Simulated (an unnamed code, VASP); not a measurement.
**ZnCu: VASP beside the unnamed code**

Contents of POSCAR:

```
ZnCu
1.0
    2.8848810902      0.0000000000      0.0000000000
    0.0000000000      2.8848810902      0.0000000000
    0.0000000000      0.0000000000      2.8848810902
Zn Cu
1 1
Direct
    0.5000000000      0.5000000000      0.5000000000
    0.0000000000      0.0000000000      0.0000000000
```

INCAR.step1

```
  PREC = Accurate
  ENCUT = 900
  ISMEAR = -1
  SIGMA = 0.05
  LREAL = False
  LASPH = True
  NELM = 120
  NBANDS = 22
  GGA = PE
  ALGO = Normal
  EDIFF = 1E-5
  LWAVE = True
  LCHARG = False
  GGA_COMPAT = False
```

File INCAR.step2:

```
  PREC = Accurate
  ENCUT = 900
  EDIFF = 1E-6
  ISMEAR = -1
  SIGMA = 0.05
  LREAL = False
  LASPH = True
  NELM = 120
  ALGO = Normal
  ISIF = 2
  LWAVE = False
  LCHARG = False
  METAGGA = R2SCAN
  LMIXTAU = True
  NBANDS = 22
  ISTART = 1
  GGA_COMPAT = False
```

KPOINTS

```
Automatic mesh
0
Gamma
  9 9 9
```

input.yaml

```yaml
crystal:
  lattice:
    - [2.8848810902, 0.0, 0.0]
    - [0.0, 2.8848810902, 0.0]
    - [0.0, 0.0, 2.8848810902]
  atoms:
    - { symbol: Zn, position: [0.5, 0.5, 0.5] }
    - { symbol: Cu, position: [0.0, 0.0, 0.0] }
hamiltonian:
  xc: r2scan
  pseudopotentials: { kind: paw }
kpoints:
  mp_grid: { grid: [9, 9, 9] }
scf:
  occupations: { method: fermi_dirac, width: 0.05 }
output:
  forces: true
  stress: true
  eigenvalues: true
  write_density: true
  write_potential: true
  elf: true
  volumetric_format: npy
```

Alike in both runs: task single point; functional r2SCAN; k mesh 9 × 9 × 9; occupations fermi-dirac, width 0.05 eV; no spin polarisation.

```csv
,VASP,unnamed code
version,VASP 6.6.1,unnamed code
potentials or method,"VASP PAW PBE potentials, release 64 (Zn, Cu_sv_GW)",unnamed-code PAW
plane-wave cutoff (eV),900,500
valence electrons in the cell,31,31
```

The unnamed code gave:

- gap on the k mesh at the Fermi level (eV): none
- pressure (GPa): 5.4

**Question.** Estimate VASP's values.

**Answer.** gap on the k mesh at the Fermi level (eV): none; pressure (GPa): 5.8.

VASP's potentials were made for PBE, not for r2SCAN. A gap of «none» marks a metal or a gap that the smearing closes.

Cost of the runs:

|  | VASP | unnamed code |
| --- | --- | --- |
| wall time | not given | 3.7 s |
| run on | 1 core | 2 threads |
| processor | Intel Xeon Platinum 8259CL (Skylake/Cascade Lake) | Arm Neoverse N1 |
| launch command | `mpirun -np 1 vasp_std > vasp.out` | `dft run input.yaml --threads 2 --pin off --max-ram 5632MiB --backend cpu --events-out ev --progress --plain --runs-dir out` |

Each run was timed once on a shared host, so it is rough. A time includes anything else that the run computed. The unnamed code was a development build. These times show the scale of the cost.
